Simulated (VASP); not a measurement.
# As (P1) in VASP: single point with r2SCAN

Aim: the single point of As with r2SCAN.

Everything below comes from runs of VASP 6.6.1. Logs are shortened: lines on timing, memory, paths and dates and some standing lists are left out, and cuts for length are marked.

### 1 The cell of the first run

The typed cell holds 4 atoms: a = 3.590 Å, b = 5.841 Å, c = 4.666 Å, α = 86.89°, β = 89.91°, γ = 73.56°.

### 2 Single point, r2SCAN

Contents of POSCAR:

```
As
1.0
    3.5892530000      0.0451450000     -0.0032850000
    1.7230150000     -5.5787250000     -0.1589300000
    0.0043480000     -0.1312420000     -4.6644830000
As
4
Direct
    0.1006270000      0.8012990000      0.9365950000
    0.3655100000      0.1940820000      0.4205310000
    0.9145820000      0.1785910000      0.1093000000
    0.6290100000      0.8069410000      0.5582710000
```

Contents of INCAR.step1:

```
ALGO     = Normal         # electronic algorithm
EDIFF    = 1E-5           # SCF threshold, eV
ENCUT    = 550            # plane-wave cutoff, eV
GGA      = PE             # functional
GGA_COMPAT= False        
ISMEAR   = -1             # smearing method
LASPH    = True           # aspherical terms in the spheres
LCHARG   = False          # write CHGCAR
LREAL    = False          # projectors in reciprocal space
LWAVE    = True           # write WAVECAR
NBANDS   = 18             # bands
NELM     = 120            # most SCF steps
PREC     = Accurate       # precision mode
SIGMA    = 0.1            # smearing width, eV
```

Contents of INCAR.step2:

```
ALGO     = Normal         # electronic algorithm
EDIFF    = 1E-6           # SCF threshold, eV
ENCUT    = 550            # plane-wave cutoff, eV
GGA_COMPAT= False        
ISIF     = 2              # what is computed and relaxed
ISMEAR   = -1             # smearing method
ISTART   = 1            
LASPH    = True           # aspherical terms in the spheres
LCHARG   = False          # write CHGCAR
LMIXTAU  = True         
LREAL    = False          # projectors in reciprocal space
LWAVE    = False          # write WAVECAR
METAGGA  = R2SCAN         # meta-GGA
NBANDS   = 18             # bands
NELM     = 120            # most SCF steps
PREC     = Accurate       # precision mode
SIGMA    = 0.1            # smearing width, eV
```

Contents of KPOINTS:

```
Automatic mesh
0
Gamma
  5 3 4
  0.5 0 0
```

Potentials or basis: VASP PAW PBE potentials, release 64 (As).

Run with:

```
> cat potpaw_PBE.64/As/POTCAR > POTCAR
> cp INCAR.step1 INCAR
> mpirun -np 1 vasp_std > vasp.out
> cp INCAR.step2 INCAR
> mpirun -np 1 vasp_std > vasp.out
```

OUTCAR:

```text
EDIFF = 1E-6
   ENCUT = 550
   ISIF = 2
   ISMEAR = -1
   ISTART = 1
   LASPH = True
   LREAL = False
   METAGGA = R2SCAN
   NELM = 120
   PREC = Accurate

 ion  position               nearest neighbor table
   1  0.101  0.801  0.937-   3 2.30   4 2.44   4 2.59
   2  0.366  0.194  0.421-   3 2.20   4 2.25   3 2.43
   3  0.915  0.179  0.109-   2 2.20   1 2.30   2 2.43
   4  0.629  0.807  0.558-   2 2.25   1 2.44   1 2.59

  LATTYP: Found a triclinic cell.
 ALAT       =     5.8409084962
 B/A-ratio  =     0.6145513848
 C/A-ratio  =     0.7989050001
 COS(alpha) =     0.0014927771
 COS(beta)  =     0.0543367347
 COS(gamma) =     0.2829800872

  Lattice vectors:

 A1 = (  -1.7230150000,   5.5787250000,   0.1589300000)
 A2 = (  -3.5892530000,  -0.0451450000,   0.0032850000)
 A3 = (  -0.0043480000,   0.1312420000,   4.6644830000)

Analysis of symmetry for initial positions (statically):
=====================================================================
 Subroutine PRICEL returns:
 Original cell was already a primitive cell.

 Routine SETGRP: Setting up the symmetry group for a
 triclinic supercell.

 Subroutine GETGRP returns: Found  1 space group operations
 (whereof  1 operations were pure point group operations)
 out of a pool of  2 trial point group operations.

The static configuration has the point symmetry C_1 .

Analysis of symmetry for dynamics (positions and initial velocities):
=====================================================================
 Subroutine PRICEL returns:
 Original cell was already a primitive cell.

 Routine SETGRP: Setting up the symmetry group for a
 triclinic supercell.

 Subroutine GETGRP returns: Found  1 space group operations
 (whereof  1 operations were pure point group operations)
 out of a pool of  2 trial point group operations.

The dynamic configuration has the point symmetry C_1 .

 Subroutine INISYM returns: Found  1 space group operations
 (whereof  1 operations are pure point group operations),
 and found     1 'primitive' translations

----------------------------------------------------------------------------------------

                                     Primitive cell

  volume of cell :      93.6877

  direct lattice vectors                    reciprocal lattice vectors
     3.589253000  0.045145000 -0.003285000     0.277528639  0.085777389 -0.002154773
     1.723015000 -5.578725000 -0.158930000     0.002252263 -0.178700106  0.005030086
     0.004348000 -0.131242000 -4.664483000    -0.000272192  0.006028327 -0.214555901

  length of vectors
     3.589538405  5.840908496  4.666331003     0.290490188  0.178785073  0.214640745

  position of ions in fractional coordinates (direct lattice)
     0.100627000  0.801299000  0.936595000
     0.365510000  0.194082000  0.420531000
     0.914582000  0.178591000  0.109300000
     0.629010000  0.806941000  0.558271000

  ion indices of the primitive-cell ions
   primitive index   ion index
                 1           1
                 2           2
                 3           3
                 4           4

----------------------------------------------------------------------------------------

 KPOINTS: Automatic mesh

Automatic generation of k-mesh.
 Grid dimensions read from file:
 generate k-points for:    5    3    4

 Generating k-lattice:

  Cartesian coordinates                     Fractional coordinates (reciprocal lattice)
     0.055505728  0.017155478 -0.000430955     0.200000000  0.000000000  0.000000000
     0.000750754 -0.059566702  0.001676695     0.000000000  0.333333333  0.000000000
    -0.000068048  0.001507082 -0.053638975     0.000000000  0.000000000  0.250000000

  Length of vectors
     0.058098038  0.059595024  0.053660186

  Shift w.r.t. Gamma in fractional coordinates (k-lattice)
     0.500000000  0.000000000  0.000000000

 Subroutine IBZKPT returns following result:
 ===========================================

 Found     31 irreducible k-points:

 Following reciprocal coordinates:
            Coordinates               Weight
  0.100000 -0.000000 -0.000000      2.000000
  0.300000 -0.000000 -0.000000      2.000000
  0.500000  0.000000 -0.000000      1.000000
  0.100000  0.333333  0.000000      2.000000
  0.300000  0.333333  0.000000      2.000000
  0.500000  0.333333  0.000000      2.000000
[... 16 lines left out ...]
 -0.100000 -0.333333  0.250000      2.000000
  0.100000  0.000000  0.500000      2.000000
 [... further k-points ...]
   k-points           NKPTS =     31   k-points in BZ     NKDIM =     31   number of bands    NBANDS=     18
   number of dos      NEDOS =    301   number of ions     NIONS =      4
   total plane-waves  NPLWV =  48384
   dimension x,y,z NGX =    28 NGY =   48 NGZ =   36
   dimension x,y,z NGXF=    56 NGYF=   96 NGZF=   72
   ions per type =               4
   NGX,Y,Z   is equivalent  to a cutoff of  12.97, 13.66, 12.83 a.u.
   NGXF,Y,Z  is equivalent  to a cutoff of  25.94, 27.32, 25.65 a.u.
 SYSTEM =  unknown system
   PREC   = accura    normal or accurate (medium, high low for compatibility)
   ISTART =      1    job   : 0-new  1-cont  2-samecut
   ICHARG =      0    charge: 1-file 2-atom 10-const
   ISPIN  =      1    spin polarized calculation?
   LNONCOLLINEAR =      F non collinear calculations
   LSORBIT =      F    spin-orbit coupling
   LASPH  =      T    aspherical Exc in radial PAW
   ENCUT  =  550.0 eV  40.42 Ry    6.36 a.u.   6.86 11.17  8.92*2*pi/ulx,y,z
   NELM   =    120;   NELMIN=  2; NELMDL=  0     # of ELM steps
   EDIFF  = 0.1E-05   stopping-criterion for ELM
   LREAL  =      F    real-space projection
   EDIFFG = 0.1E-04   stopping-criterion for IOM
   NSW    =      0    number of steps for IOM
   IBRION =     -1    ionic relax: 0-MD 1-quasi-New 2-CG
   NFREE  =      0    steps in history (QN), initial steepest desc. (CG)
   ISIF   =      2    stress and relaxation
   ISYM   =      2    0-nonsym 1-usesym 2-fastsym
   POTIM  = 0.5000    time-step for ionic-motion
   TEBEG  =    0.0;   TEEND  =   0.0 temperature during run
   PSTRESS=    0.0 pullay stress
   NELECT =      20.0000    total number of electrons
   NUPDOWN=      -1.0000    fix difference up-down
   EMIN   =  10.00;   EMAX   =-10.00  energy-range for DOS
   EFERMI =   0.00;   METHOD = LEGACY
   ISMEAR =    -1;   SIGMA  =   0.10  broadening in eV -4-tet -1-fermi 0-gaus
   EFERMI_NEDOS =   21; number of points for ismear=-14 and -15
   IALGO  =     38    algorithm
   IMIX   =      4    mixing-type and parameters
     AMIX     =   0.40;   BMIX     =  1.00
     AMIX_MAG =   1.60;   BMIX_MAG =  1.00
  volume/ion in A,a.u.               =      23.42       158.06
  Fermi-wavevector in a.u.,A,eV,Ry     =   0.978417  1.848940 13.024857  0.957300
  Thomas-Fermi vector in A             =   2.109191
   LORBIT       =      0    0 simple, 1 ext, 2 COOP (PROOUT), +10 PAW based schemes
   METAGGA = R2SCAN    functional components
   LHFCALC =     F    Hartree Fock is set to
   AEXX    =    0.0000 exact exchange contribution
   IVDW    =     0    specifies the selected vdW correction
   LEPSILON=     F    determine dielectric tensor
   LRPA    =     F    only Hartree local field effects (RPA)
 non-spin polarized calculation
  energy-cutoff  :      550.00
  volume of cell :       93.69
 maximum number of plane-waves:      2765
   NGX = 13   NGY = 23   NGZ = 17

 number of electron      20.0000001 magnetization

 Free energy of the ion-electron system (eV)
  ---------------------------------------------------
  ext. energy  EPLUGINS =         0.00000000
  ---------------------------------------------------
  free energy    TOTEN  =       -57.68225121 eV

  energy without entropy =      -57.67565643  energy(sigma->0) =      -57.67895382

 E-fermi :   4.4527     XC(G=0):  -9.7479

 val. band max:        4.1836071361   @ k =  -0.1000   0.3333   0.0000
 cond. band min:       4.7079101783   @ k =   0.5000   0.3333   0.0000
 fundamental gap:      0.5243030422
 Fermi energy:         4.4527412880

 k-point     1 :       0.1000   -0.0000   -0.0000
  band No.  band energies     occupation
      1     -12.0749      2.00000
      2      -8.5614      2.00000
      3      -6.6692      2.00000
      4      -2.1804      2.00000
      5      -1.7069      2.00000
      6      -0.4518      2.00000
[... 10 lines left out ...]
     17      11.6318      0.00000
     18      12.2726      0.00000

 k-point     2 :       0.3000   -0.0000   -0.0000
  band No.  band energies     occupation
      1     -11.2207      2.00000
      2      -8.0588      2.00000
      3      -7.3428      2.00000
      4      -3.8609      2.00000
      5      -1.2235      2.00000
      6      -1.0513      2.00000
[... 10 lines left out ...]
     17      11.4252      0.00000
     18      12.0002      0.00000

 k-point     3 :       0.5000    0.0000   -0.0000
  band No.  band energies     occupation
      1      -9.8519      2.00000
      2      -9.3998      2.00000
      3      -6.1405      2.00000
      4      -5.8633      2.00000
      5      -0.9623      2.00000
      6      -0.5285      2.00000
[... 10 lines left out ...]
     17      11.8436      0.00000
     18      12.3480      0.00000

 k-point     4 :       0.1000    0.3333    0.0000
  band No.  band energies     occupation
      1     -12.0100      2.00000
      2      -8.7667      2.00000
      3      -6.6433      2.00000
      4      -2.1377      2.00000
      5      -1.5690      2.00000
      6      -0.4142      2.00000
[... 375 lines left out ...]
      4      -3.9787      2.00000
      5      -1.8264      2.00000
      6      -0.9682      2.00000
[... 10 lines left out ...]
     17      11.1603      0.00000
     18      12.4735      0.00000

 k-point    23 :      -0.1000   -0.3333    0.2500
  band No.  band energies     occupation
      1     -11.7348      2.00000
      2      -9.2465      2.00000
      3      -6.5243      2.00000
      4      -3.4093      2.00000
      5      -0.8645      2.00000
      6      -0.2057      2.00000
[... 10 lines left out ...]
     17      11.5565      0.00000
     18      12.0572      0.00000

 k-point    24 :       0.1000    0.0000    0.5000
  band No.  band energies     occupation
      1     -11.3238      2.00000
      2      -9.9916      2.00000
      3      -5.5584      2.00000
      4      -4.5196      2.00000
      5      -0.2634      2.00000
      6      -0.1201      2.00000
[... 10 lines left out ...]
     17      11.7344      0.00000
     18      12.4404      0.00000

 [... further k-points ...]

------------------------ aborting loop because EDIFF is reached ----------------------------------------

  FORCE on cell =-STRESS in cart. coord.  units (eV):
  Direction    XX          YY          ZZ          XY          YZ          ZX
  --------------------------------------------------------------------------------------
  -------------------------------------------------------------------------------------
  Total        4.9741698      9.9503918      5.6241359     -0.7663238     -1.5204846     -3.4820087
  in kB       85.0645839    170.1642636     96.1798258    -13.1051047    -26.0022062    -59.5467455
  external PRESSURE =     117.1362244 kB  Pullay stress =       0.0000000 kB

 VOLUME and BASIS-vectors are now :
 -----------------------------------------------------------------------------
  energy-cutoff  :      550.00
  volume of cell :       93.69
      direct lattice vectors                 reciprocal lattice vectors
     3.589253000  0.045145000 -0.003285000     0.277528639  0.085777389 -0.002154773
     1.723015000 -5.578725000 -0.158930000     0.002252263 -0.178700106  0.005030086
     0.004348000 -0.131242000 -4.664483000    -0.000272192  0.006028327 -0.214555901

 POSITION                                       TOTAL-FORCE (eV/Angst)
 -----------------------------------------------------------------------------------
      1.74590     -4.58860     -4.49641         0.359239      2.357794      0.778110
      1.64814     -1.12142     -1.99361         2.032071     -2.406173     -2.181066
      3.59086     -0.96937     -0.54122        -1.764975     -2.271883      3.084245
      3.65047     -4.54657     -2.73436        -0.626335      2.320262     -1.681290
 -----------------------------------------------------------------------------------
    total drift:                                0.000067     -0.000036     -0.000080

  FREE ENERGIE OF THE ION-ELECTRON SYSTEM (eV)
  ---------------------------------------------------
  free  energy   TOTEN  =       -57.6822512118 eV

  energy  without entropy=      -57.6756564346  energy(sigma->0) =      -57.67895382
```

Wall time 4.7 min (1 thread of Intel Xeon (Emerald Rapids), shared host); peak memory 0.23 GiB.

What came out:

| Quantity | Value |
| --- | --- |
| Free energy | -57.6823 eV |
| Pressure | 11.7 GPa |
| Largest force | 4.218 eV/Å |

Forces in eV/Å, atoms in the order of the input:
```
As   0.359  2.358  0.778
As   2.032 -2.406 -2.181
As  -1.765 -2.272  3.084
As  -0.626  2.320 -1.681
```

Levels at points of the mesh, in eV from the Fermi level:
```
           k point  band 6  band 7  band 8  band 9  band 10  band 11  band 12  band 13  band 14  band 15
(0.50, 0.00, 0.00)   -4.98   -3.74   -2.97   -2.81    -2.46     0.28     0.97     2.06     2.29     3.96
(0.50, 0.00, 0.50)   -5.64   -5.26   -4.70   -2.14    -1.59     1.90     2.85     3.51     4.13     5.26
```

Caveat: the stress differs along the axes, from 9 to 17 GPa; the PAW data sets were made with another functional, which shifts forces and pressure a little.
